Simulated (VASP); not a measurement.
Wanted: the native input for a VASP 6.6.1 run.

* Task: single point
* Functional: LDA
* Potentials or basis: VASP PAW PBE potentials, release 64 (Yb)
* Cutoff: 600 eV
* k mesh: 8 × 8 × 8
* Occupations: methfessel-paxton, width 0.15 eV
* Spin: no spin polarisation
* Dipole correction: no
* Further INCAR settings: ALGO = Normal; EDIFF = 1e-06; NBANDS = 18

The structure of Yb lies in POSCAR:

```
Yb
1.0
   -2.1797921941      2.1797921941      2.1797921941
    2.1797921941     -2.1797921941      2.1797921941
    2.1797921941      2.1797921941     -2.1797921941
Yb
1
Direct
    0.0000000000      0.0000000000      0.0000000000
```

This isn't the form of Yb at room conditions, which is fcc.

The input as run:

INCAR

```
  ALGO = Normal
  EDIFF = 1E-6
  ENCUT = 600
  GGA = CA
  GGA_COMPAT = False
  ISIF = 2
  ISMEAR = 1
  LASPH = True
  LCHARG = False
  LMAXMIX = 6
  LREAL = False
  LWAVE = False
  NBANDS = 18
  NELM = 200
  PREC = Accurate
  SIGMA = 0.15
```

KPOINTS

```
k-points
0
Gamma
  8 8 8
```

Potentials or basis: VASP PAW PBE potentials, release 64 (Yb).

Launch:

```sh
$ cat potpaw_PBE.64/Yb/POTCAR > POTCAR
$ mpirun -np 1 vasp_std > vasp.out
```

It gave:

The pressure is -6.5 GPa and the band gap on the k mesh is zero (bands 12 and 13 overlap by 0.57 eV).

Caveat: the cell stands under tension; the PAW data sets were made with another functional, which shifts forces and pressure a little; spin-orbit coupling is left out, which moves the levels of the heavy elements.

It took 110 s on 1 thread of Intel(R) Xeon(R) Processor (Emerald Rapids) (shared host), peak memory 0.18 GiB.
